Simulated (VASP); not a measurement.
# Te2Pt in VASP: notebook

Runs on Te2Pt. Level: PBE+D3(BJ). Tasks: single point.

All numbers are computed with VASP 6.6.1; they aren't measurements. Logs are shortened: lines on timing, memory, paths and dates and some standing lists are left out, and cuts for length are marked.

## (1) The cell of the first run

The cell holds a slab with vacuum, 6 atoms: a = 3.974 Å, b = 3.974 Å, c = 23.133 Å, α = 90.00°, β = 90.00°, γ = 120.00°.

## (2) Single point, PBE+D3(BJ) (layers slid over each other)

Contents of INCAR:

```
SYSTEM = Te2Pt
ALGO = Normal ; DIPOL = 0.5 0.5 0.410
EDIFF = 1E-6 ; ENCUT = 400
GGA = PE ; GGA_COMPAT = .False.
IDIPOL = 3 ; ISIF = 2
ISMEAR = 0 ; IVDW = 12
LASPH = .True. ; LCHARG = .False.
LDIPOL = .True. ; LREAL = .False.
LWAVE = .False. ; NBANDS = 31
NELM = 120 ; NELMDL = -8
PREC = Accurate ; SIGMA = 0.05
```

Contents of KPOINTS:

```
k-points
0
Gamma
  9 9 1
  0 0 0
```

Contents of POSCAR:

```
Te2Pt
1.0
    3.9737190961      0.0000000000      0.0000000000
   -1.9868595481      3.4413416847      0.0000000000
    0.0000000000      0.0000000000     23.1325104384
Pt Te
2 4
Direct
    0.0000000000      0.0000000000      0.2554036504
    0.3333333333     -0.3333333333      0.5643305712
    0.3333333333      0.6666666667      0.3162758853
    0.6666666667      0.3333333333      0.1945314155
    0.6666666667      0.3333333333      0.6252028061
    1.0000000000      0.0000000000      0.5034583363
```

Potentials or basis: VASP PAW PBE potentials, release 64 (Pt, Te).

Launch:

```console
$ cat potpaw_PBE.64/Pt/POTCAR potpaw_PBE.64/Te/POTCAR > POTCAR
$ mpirun -np 1 vasp_std > vasp.out
```

OUTCAR:

```text
SYSTEM = Te2Pt
   EDIFF = 1E-6
   ENCUT = 400
   GGA = PE
   ISIF = 2
   ISMEAR = 0
   IVDW = 12
   LASPH = .True.
   LREAL = .False.
   NELM = 120
   NELMDL = -8
   PREC = Accurate
 IVDW          = 12

 ion  position               nearest neighbor table
   1  0.000  0.000  0.255-   4 2.69   3 2.69   4 2.69   3 2.69   4 2.69   3 2.69
   2  0.333  0.667  0.564-   5 2.69   5 2.69   6 2.69   6 2.69   6 2.69   5 2.69
   3  0.333  0.667  0.316-   1 2.69   1 2.69   1 2.69   4 3.63   4 3.63   4 3.63
   4  0.667  0.333  0.195-   1 2.69   1 2.69   1 2.69   3 3.63   3 3.63   3 3.63
   5  0.667  0.333  0.625-   2 2.69   2 2.69   2 2.69   6 3.63   6 3.63   6 3.63
   6  0.000  0.000  0.503-   2 2.69   2 2.69   2 2.69   5 3.63   5 3.63   5 3.63

  LATTYP: Found a hexagonal cell.
 ALAT       =     3.9737190961
 C/A-ratio  =     5.8213753612

  Lattice vectors:

 A1 = (   3.9737190961,   0.0000000000,   0.0000000000)
 A2 = (  -1.9868595481,   3.4413416847,   0.0000000000)
 A3 = (   0.0000000000,   0.0000000000,  23.1325104384)

Analysis of symmetry for initial positions (statically):
=====================================================================
 Subroutine PRICEL returns:
 Original cell was already a primitive cell.

 Routine SETGRP: Setting up the symmetry group for a
 hexagonal supercell.

 Subroutine GETGRP returns: Found 12 space group operations
 (whereof  6 operations were pure point group operations)
 out of a pool of 24 trial point group operations.

The static configuration has the point symmetry C_3v.
 The point group associated with its full space group is D_3d.

Analysis of symmetry for dynamics (positions and initial velocities):
=====================================================================
 Subroutine PRICEL returns:
 Original cell was already a primitive cell.

 Routine SETGRP: Setting up the symmetry group for a
 hexagonal supercell.

 Subroutine GETGRP returns: Found 12 space group operations
 (whereof  6 operations were pure point group operations)
 out of a pool of 24 trial point group operations.

The dynamic configuration has the point symmetry C_3v.
 The point group associated with its full space group is D_3d.

 Subroutine INISYM returns: Found 12 space group operations
 (whereof  6 operations are pure point group operations),
 and found     1 'primitive' translations

----------------------------------------------------------------------------------------

                                     Primitive cell

  volume of cell :     316.3353

  direct lattice vectors                    reciprocal lattice vectors
     3.973719096  0.000000000  0.000000000     0.251653420  0.145292170  0.000000000
    -1.986859548  3.441341685  0.000000000     0.000000000  0.290584339  0.000000000
     0.000000000  0.000000000 23.132510438     0.000000000  0.000000000  0.043229203

  length of vectors
     3.973719096  3.973719096 23.132510438     0.290584339  0.290584339  0.043229203

  position of ions in fractional coordinates (direct lattice)
     0.000000000  0.000000000  0.255403650
     0.333333333  0.666666667  0.564330571
     0.333333333  0.666666667  0.316275885
     0.666666667  0.333333333  0.194531416
     0.666666667  0.333333333  0.625202806
     0.000000000  0.000000000  0.503458336

  ion indices of the primitive-cell ions
   primitive index   ion index
                 1           1
                 2           2
                 3           3
                 4           4
                 5           5
                 6           6

----------------------------------------------------------------------------------------

 KPOINTS: k-points

Automatic generation of k-mesh.
 Grid dimensions read from file:
 generate k-points for:    9    9    1

 Generating k-lattice:

  Cartesian coordinates                     Fractional coordinates (reciprocal lattice)
     0.027961491  0.016143574  0.000000000     0.111111111  0.000000000  0.000000000
     0.000000000  0.032287149  0.000000000     0.000000000  0.111111111  0.000000000
     0.000000000  0.000000000  0.043229203     0.000000000  0.000000000  1.000000000

  Length of vectors
     0.032287149  0.032287149  0.043229203

  Shift w.r.t. Gamma in fractional coordinates (k-lattice)
     0.000000000  0.000000000  0.000000000

 Subroutine IBZKPT returns following result:
 ===========================================

 Found     12 irreducible k-points:

 Following reciprocal coordinates:
            Coordinates               Weight
  0.000000  0.000000  0.000000      1.000000
  0.111111 -0.000000  0.000000      6.000000
  0.222222  0.000000  0.000000      6.000000
  0.333333 -0.000000  0.000000      6.000000
  0.444444  0.000000  0.000000      6.000000
  0.111111  0.111111  0.000000      6.000000
  0.222222  0.111111  0.000000     12.000000
  0.333333  0.111111  0.000000     12.000000
  0.444444  0.111111  0.000000      6.000000
  0.222222  0.222222  0.000000      6.000000
  0.333333  0.222222  0.000000     12.000000
  0.333333  0.333333  0.000000      2.000000
   k-points           NKPTS =     12   k-points in BZ     NKDIM =     12   number of bands    NBANDS=     31
   number of dos      NEDOS =    301   number of ions     NIONS =      6
   total plane-waves  NPLWV = 125440
   dimension x,y,z NGX =    28 NGY =   28 NGZ =  160
   dimension x,y,z NGXF=    56 NGYF=   56 NGZF=  320
   ions per type =               2   4
   NGX,Y,Z   is equivalent  to a cutoff of  11.71, 11.71, 11.50 a.u.
   NGXF,Y,Z  is equivalent  to a cutoff of  23.43, 23.43, 23.00 a.u.
 SYSTEM =  Te2Pt
   PREC   = accura    normal or accurate (medium, high low for compatibility)
   ISTART =      0    job   : 0-new  1-cont  2-samecut
   ICHARG =      2    charge: 1-file 2-atom 10-const
   ISPIN  =      1    spin polarized calculation?
   LNONCOLLINEAR =      F non collinear calculations
   LSORBIT =      F    spin-orbit coupling
   LASPH  =      T    aspherical Exc in radial PAW
   ENCUT  =  400.0 eV  29.40 Ry    5.42 a.u.   6.48  6.48 37.72*2*pi/ulx,y,z
   NELM   =    120;   NELMIN=  2; NELMDL= -8     # of ELM steps
   EDIFF  = 0.1E-05   stopping-criterion for ELM
   LREAL  =      F    real-space projection
   EDIFFG = 0.1E-04   stopping-criterion for IOM
   NSW    =      0    number of steps for IOM
   IBRION =     -1    ionic relax: 0-MD 1-quasi-New 2-CG
   NFREE  =      0    steps in history (QN), initial steepest desc. (CG)
   ISIF   =      2    stress and relaxation
   ISYM   =      2    0-nonsym 1-usesym 2-fastsym
   POTIM  = 0.5000    time-step for ionic-motion
   TEBEG  =    0.0;   TEEND  =   0.0 temperature during run
   PSTRESS=    0.0 pullay stress
   NELECT =      44.0000    total number of electrons
   NUPDOWN=      -1.0000    fix difference up-down
   EMIN   =  10.00;   EMAX   =-10.00  energy-range for DOS
   EFERMI =   0.00;   METHOD = LEGACY
   ISMEAR =     0;   SIGMA  =   0.05  broadening in eV -4-tet -1-fermi 0-gaus
   EFERMI_NEDOS =   21; number of points for ismear=-14 and -15
   IALGO  =     38    algorithm
   IMIX   =      4    mixing-type and parameters
     AMIX     =   0.40;   BMIX     =  1.00
     AMIX_MAG =   1.60;   BMIX_MAG =  1.00
  volume/ion in A,a.u.               =      52.72       355.79
  Fermi-wavevector in a.u.,A,eV,Ry     =   0.848223  1.602908  9.789140  0.719481
  Thomas-Fermi vector in A             =   1.963852
   LORBIT       =      0    0 simple, 1 ext, 2 COOP (PROOUT), +10 PAW based schemes
   GGA     = PE    functional components
   LHFCALC =     F    Hartree Fock is set to
   AEXX    =    0.0000 exact exchange contribution
   IVDW    =    12    specifies the selected vdW correction
   LEPSILON=     F    determine dielectric tensor
   LRPA    =     F    only Hartree local field effects (RPA)
 non-spin polarized calculation
 Gauss-broadening in eV      SIGMA  =   0.05
  energy-cutoff  :      400.00
  volume of cell :      316.34
 maximum number of plane-waves:      5795
 NGX is ok and might be reduce to    28
   NGX = 13   NGY = 13   NGZ = 75

 dipolmoment           0.000000      0.000000      0.000004 electrons x Angstroem

 number of electron      44.0000001 magnetization

 dipolmoment           0.000000      0.000000     -0.000000 electrons x Angstroem

 Free energy of the ion-electron system (eV)
  ---------------------------------------------------
  ext. energy  EPLUGINS =         0.00000000
  ---------------------------------------------------
  free energy    TOTEN  =       -26.96867606 eV

  energy without entropy =      -26.96867606  energy(sigma->0) =      -26.96867606

 E-fermi :   1.6020     XC(G=0):  -5.7626

 val. band max:        1.3448626496   @ k =   0.0000   0.0000   0.0000
 cond. band min:       1.8984427304   @ k =   0.2222   0.2222   0.0000
 fundamental gap:      0.5535800807
 Fermi energy:         1.6020255794

 k-point     1 :       0.0000    0.0000    0.0000
  band No.  band energies     occupation
      1     -11.6337      2.00000
      2     -11.6167      2.00000
      3      -9.6934      2.00000
      4      -9.6470      2.00000
      5      -3.9824      2.00000
      6      -3.8284      2.00000
[... 23 lines left out ...]
     30       5.7985      0.00000
     31       6.0771      0.00000

 k-point     2 :       0.1111   -0.0000    0.0000
  band No.  band energies     occupation
      1     -11.4983      2.00000
      2     -11.4813      2.00000
      3      -9.6823      2.00000
      4      -9.6395      2.00000
      5      -3.8898      2.00000
      6      -3.8467      2.00000
[... 23 lines left out ...]
     30       6.2521      0.00000
     31       6.4420      0.00000

 k-point     3 :       0.2222    0.0000    0.0000
  band No.  band energies     occupation
      1     -11.1151      2.00000
      2     -11.0985      2.00000
      3      -9.6613      2.00000
      4      -9.6280      2.00000
      5      -3.9310      2.00000
      6      -3.8838      2.00000
[... 23 lines left out ...]
     30       6.1530      0.00000
     31       6.8528      0.00000

 k-point     4 :       0.3333   -0.0000    0.0000
  band No.  band energies     occupation
      1     -10.5697      2.00000
      2     -10.5546      2.00000
      3      -9.6615      2.00000
      4      -9.6405      2.00000
      5      -4.1984      2.00000
      6      -4.1692      2.00000
[... 23 lines left out ...]
     30       6.6015      0.00000
     31       6.8949      0.00000

 k-point     5 :       0.4444    0.0000    0.0000
  band No.  band energies     occupation
      1     -10.0523      2.00000
      2     -10.0411      2.00000
      3      -9.7365      2.00000
      4      -9.7262      2.00000
      5      -4.8626      2.00000
      6      -4.8374      2.00000
[... 23 lines left out ...]
     30       6.3893      0.00000
     31       7.1189      0.00000

 k-point     6 :       0.1111    0.1111    0.0000
  band No.  band energies     occupation
      1     -11.2385      2.00000
      2     -11.2217      2.00000
      3      -9.6661      2.00000
      4      -9.6298      2.00000
      5      -3.8996      2.00000
      6      -3.8630      2.00000
[... 23 lines left out ...]
     30       6.3509      0.00000
     31       6.8110      0.00000

 k-point     7 :       0.2222    0.1111    0.0000
  band No.  band energies     occupation
      1     -10.7704      2.00000
      2     -10.7545      2.00000
      3      -9.6531      2.00000
      4      -9.6277      2.00000
      5      -3.9123      2.00000
      6      -3.8634      2.00000
[... 23 lines left out ...]
     30       6.5251      0.00000
     31       7.0455      0.00000

 k-point     8 :       0.3333    0.1111    0.0000
  band No.  band energies     occupation
      1     -10.2277      2.00000
      2     -10.2148      2.00000
      3      -9.6776      2.00000
      4      -9.6636      2.00000
      5      -4.4830      2.00000
      6      -4.4590      2.00000
[... 23 lines left out ...]
     30       6.9710      0.00000
     31       7.3047      0.00000

 k-point     9 :       0.4444    0.1111    0.0000
  band No.  band energies     occupation
      1      -9.8713      2.00000
      2      -9.8616      2.00000
      3      -9.7867      2.00000
      4      -9.7800      2.00000
      5      -4.8706      2.00000
      6      -4.8462      2.00000
[... 23 lines left out ...]
     30       7.1363      0.00000
     31       7.3688      0.00000

 k-point    10 :       0.2222    0.2222    0.0000
  band No.  band energies     occupation
      1     -10.2960      2.00000
      2     -10.2826      2.00000
      3      -9.6552      2.00000
      4      -9.6396      2.00000
      5      -4.0835      2.00000
      6      -4.0719      2.00000
[... 23 lines left out ...]
     30       6.8606      0.00000
     31       7.3732      0.00000

 k-point    11 :       0.3333    0.2222    0.0000
  band No.  band energies     occupation
      1      -9.8803      2.00000
      2      -9.8724      2.00000
      3      -9.6950      2.00000
      4      -9.6883      2.00000
      5      -4.5210      2.00000
      6      -4.5015      2.00000
[... 23 lines left out ...]
     30       7.5253      0.00000
     31       7.5972      0.00000

 k-point    12 :       0.3333    0.3333    0.0000
  band No.  band energies     occupation
      1      -9.7152      2.00000
      2      -9.7151      2.00000
      3      -9.7107      2.00000
      4      -9.7106      2.00000
      5      -4.3574      2.00000
      6      -4.3574      2.00000
[... 23 lines left out ...]
     30       7.7324      0.00000
     31       7.7324      0.00000

------------------------ aborting loop because EDIFF is reached ----------------------------------------

 vacuum level on the upper side and lower side of the slab       (xc-potential included)        -0.183        -0.182

 Edisp (eV)   -2.29290

 E8    (eV) :    -1.0860

  FORCE on cell =-STRESS in cart. coord.  units (eV):
  Direction    XX          YY          ZZ          XY          YZ          ZX
  --------------------------------------------------------------------------------------
  -------------------------------------------------------------------------------------
  Total      -0.37843    -0.37843    -0.97801     0.00000     0.00000    -0.00000
  in kB      -1.91669    -1.91669    -4.95343     0.00000     0.00000    -0.00000
  external pressure =       -2.93 kB  Pullay stress =        0.00 kB

 VOLUME and BASIS-vectors are now :
 -----------------------------------------------------------------------------
  energy-cutoff  :      400.00
  volume of cell :      316.34
      direct lattice vectors                 reciprocal lattice vectors
     3.973719096  0.000000000  0.000000000     0.251653420  0.145292170  0.000000000
    -1.986859548  3.441341685  0.000000000     0.000000000  0.290584339  0.000000000
     0.000000000  0.000000000 23.132510438     0.000000000  0.000000000  0.043229203

 POSITION                                       TOTAL-FORCE (eV/Angst)
 -----------------------------------------------------------------------------------
      0.00000      0.00000      5.90813        -0.000000      0.000000      0.040507
     -0.00000      2.29423     13.05438        -0.000000      0.000000     -0.040507
     -0.00000      2.29423      7.31626         0.000000     -0.000000      0.082058
      1.98686      1.14711      4.50000        -0.000000      0.000000      0.025674
      1.98686      1.14711     14.46251         0.000000      0.000000     -0.025674
      0.00000      0.00000     11.64626        -0.000000      0.000000     -0.082058
 -----------------------------------------------------------------------------------
    total drift:                               -0.000000      0.000000      0.000063

  FREE ENERGIE OF THE ION-ELECTRON SYSTEM (eV)
  ---------------------------------------------------
  free  energy   TOTEN  =       -29.2615724838 eV

  energy  without entropy=      -29.2615724838  energy(sigma->0) =      -29.26157248

 vacuum level on the upper side and lower side of the slab         5.851         5.852
```

Run time: 3.1 min. Hardware: 1 thread of Intel Xeon 8481C, shared host; peak memory 0.38 GiB.

Results:

```yaml
Free_energy: -29.2616 eV
Largest_force: 0.082 eV/Å
Band_gap_on_the_k_mesh: 0.55 eV (least direct gap 0.94 eV)
Dispersion_energy_per_atom: -0.382 eV
```

Forces on the atoms (eV/Å):
```
Pt   0.000  0.000  0.041
Pt   0.000  0.000 -0.041
Te   0.000  0.000  0.082
Te   0.000  0.000  0.026
Te   0.000  0.000 -0.026
Te   0.000  0.000 -0.082
```

Levels at points of the mesh, in eV from the valence-band top:
| k point | band 19 | band 20 | band 21 | band 22 | band 23 | band 24 | band 25 | band 26 |
| --- | --- | --- | --- | --- | --- | --- | --- | --- |
| (0.00, 0.00, 0.00) | -0.02 | -0.02 | 0.00 | 0.00 | 2.33 | 2.33 | 2.35 | 2.35 |

Caveat: the cell differs from its parent crystal (layers slid over each other); spin-orbit coupling is left out, which moves the levels of the heavy elements.

## (3) Single point, PBE+D3(BJ)

Contents of INCAR:

```
SYSTEM = Te2Pt
PREC = Accurate ; ENCUT = 400
EDIFF = 1E-6 ; ISMEAR = 0
SIGMA = 0.05 ; LREAL = .FALSE.
LASPH = .TRUE. ; NELM = 120
ALGO = Normal ; ISIF = 2
LWAVE = .FALSE. ; LCHARG = .TRUE.
LDIPOL = .TRUE. ; IDIPOL = 3
DIPOL = 0.5 0.5 0.384 ; GGA = PE
IVDW = 12 ; LELF = .TRUE.
LVHAR = .TRUE. ; LVACPOTAV = .TRUE.
NBANDS = 31 ; GGA_COMPAT = .FALSE.
NELMDL = -8
```

Contents of KPOINTS:

```
Automatic mesh
0
G
  9 9 1
  0 0 0
```

Contents of POSCAR:

```
Te2Pt
1.0
    3.9737190961      0.0000000000      0.0000000000
   -1.9868595481      3.4413416847      0.0000000000
    0.0000000000      0.0000000000     23.1325104384
Pt Te
2 4
Direct
    0.0000000000      0.0000000000      0.2554036504
   -0.3333333333      0.3333333333      0.5124555271
    0.3333333333      0.6666666667      0.3162758853
    0.6666666667      0.3333333333      0.1945314155
    0.0000000000      1.0000000000      0.5733277620
    0.3333333333      0.6666666667      0.4515832921
```

Potentials or basis: VASP PAW PBE potentials, release 64 (Pt, Te).

Launch:

```console
$ cat potpaw_PBE.64/Pt/POTCAR potpaw_PBE.64/Te/POTCAR > POTCAR
$ mpirun -np 1 vasp_std > vasp.out
```

Run time: 3.1 min. Hardware: 1 thread of Intel Xeon (Emerald Rapids), shared host; peak memory 0.38 GiB.

Results (log left out):

| Property | Result |
| --- | --- |
| Free energy | -29.2113 eV |
| Largest force | 0.396 eV/Å |
| Band gap on the k mesh | zero (bands 22 and 23 overlap by 0.34 eV) |
| Dispersion energy per atom | -0.419 eV |

Forces on the atoms (eV/Å):
```
Pt   0.000  0.000  0.114
Pt   0.000  0.000 -0.114
Te   0.000  0.000 -0.396
Te   0.000  0.000 -0.033
Te   0.000  0.000  0.033
Te   0.000  0.000  0.396
```

Levels at points of the mesh, in eV from the Fermi level:
```tsv
k point	band 18	band 19	band 20	band 21	band 22	band 23	band 24	band 25	band 26	band 27
(0.00, 0.00, 0.00)	-0.80	-0.80	-0.44	-0.44	0.00	1.58	1.58	2.00	2.00	3.16
```

Caveat: spin-orbit coupling is left out, which moves the levels of the heavy elements.

The gap in the log of VASP goes by the Fermi energy; the results here count the filled bands.